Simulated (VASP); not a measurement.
Set up this calculation in VASP 6.6.1, as the native input.

| Item | Value |
| --- | --- |
| Task | single point |
| Functional | PBE |
| Potentials or basis | VASP PAW PBE potentials, release 64 (Si, O) |
| Cutoff | 600 eV |
| k mesh | 6 × 6 × 6 |
| Occupations | gaussian, width 0.05 eV |
| Spin | no spin polarisation |
| Dipole correction | no |
| Further INCAR settings | ALGO = Normal; EDIFF = 1e-06; NBANDS = 25 |

The structure of SiO2 lies in POSCAR:

```
SiO2
1.0
   -2.5133692696      2.5133692696      3.6893906705
    2.5133692696     -2.5133692696      3.6893906705
    2.5133692696      2.5133692696     -3.6893906705
Si O
2 4
Direct
   -0.0107049848      0.0110523147      0.0472310596
    0.7600926457      0.2438401289      0.4991060868
    0.8516807784      0.6374049376      0.7661137429
    0.4066530819      0.2055723279      0.3186661022
    0.8106744059      0.1044812587      0.1909983701
    0.9316040728      0.0476490323      0.6778846385
```

This cell differs from its parent crystal: atoms moved at random.

The input as run:

INCAR

```
SYSTEM = SiO2
  ALGO = Normal
  EDIFF = 1E-6
  ENCUT = 600
  GGA = PE
  GGA_COMPAT = .False.
  ISIF = 2
  ISMEAR = 0
  LASPH = .True.
  LCHARG = .False.
  LREAL = .False.
  LWAVE = .False.
  NBANDS = 25
  NELM = 120
  PREC = Accurate
  SIGMA = 0.05
```

KPOINTS

```
k-points
0
Gamma
  6 6 6
  0 0 0
```

Potentials or basis: VASP PAW PBE potentials, release 64 (Si, O).

The run is started by

```bash
$ cat potpaw_PBE.64/Si/POTCAR potpaw_PBE.64/O/POTCAR > POTCAR
$ mpirun -np 1 vasp_std > vasp.out
```

Results of the run:

* Pressure: 19.2 GPa
* Largest force: 18.878 eV/Å
* Band gap on the k mesh: 4.33 eV (least direct gap 4.39 eV)

Caveat: the cell differs from its parent crystal (atoms moved at random); the stress differs along the axes, from 6 to 35 GPa; forces of over 1 eV/Å act on the atoms, so gaps and moduli don't describe the material at rest.

Wall time 3.4 min on 1 thread of Oxide Virtual Turin-like Processor, with other jobs on the host, peak memory 0.37 GiB.
